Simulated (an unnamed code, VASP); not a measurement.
**One calculation of LaAs, two programs**

```xyz
2
Lattice="-0.0085 3.4001 3.4001 3.4001 -0.0085 3.4001 3.3916 3.3916 0.0000" Properties=species:S:1:pos:R:3 pbc="T T T"
La    0.0000    0.0000   -0.0036
As    1.6958    1.6958    1.7036
```

Change from the starting cell: shear xy strain -0.5%.

Alike in both runs: task single point; functional HSE06; k mesh 4 × 4 × 4; no spin polarisation.

|  | VASP | unnamed code |
| --- | --- | --- |
| version | VASP 6.6.1 | unnamed code |
| potentials or method | VASP PAW PBE potentials, release 64 (La, As) | plane waves, PAW |
| plane-wave cutoff (eV) | 400 | 420 |
| occupations | gaussian, width 0.01 eV | fixed |
| valence electrons in the cell | 16 | 26 |

```csv
,VASP,unnamed code,unnamed code less VASP
gap on the k mesh at the Fermi level (eV),2.01,2.01,-0.004
pressure (GPa),-0.2,-0.1,+0.15
```

VASP's potentials hold 16 valence electrons a cell and the unnamed code's 26, so a difference there can come from the potentials and not from the codes. The unnamed code's warnings: stress exchange threshold loose, stress scf threshold loose.

Spin-orbit coupling is off throughout.

Cost of the runs:

|  | VASP | unnamed code |
| --- | --- | --- |
| wall time | not given | 38 s |
| run on | 1 core | 4 threads |
| processor | Intel Xeon 8481C | Arm Neoverse V1 |
| launch command | `mpirun -np 1 vasp_std > vasp.out` | `dft run input.yaml --threads 4 --pin off --max-ram 4608MiB --backend cpu --events-out ev --progress --plain --runs-dir out` |

Each run was timed once on a host shared with other jobs, which can slow it. A run may also have computed things that aren't shown. The unnamed code was a development build. These times show the scale of the cost.
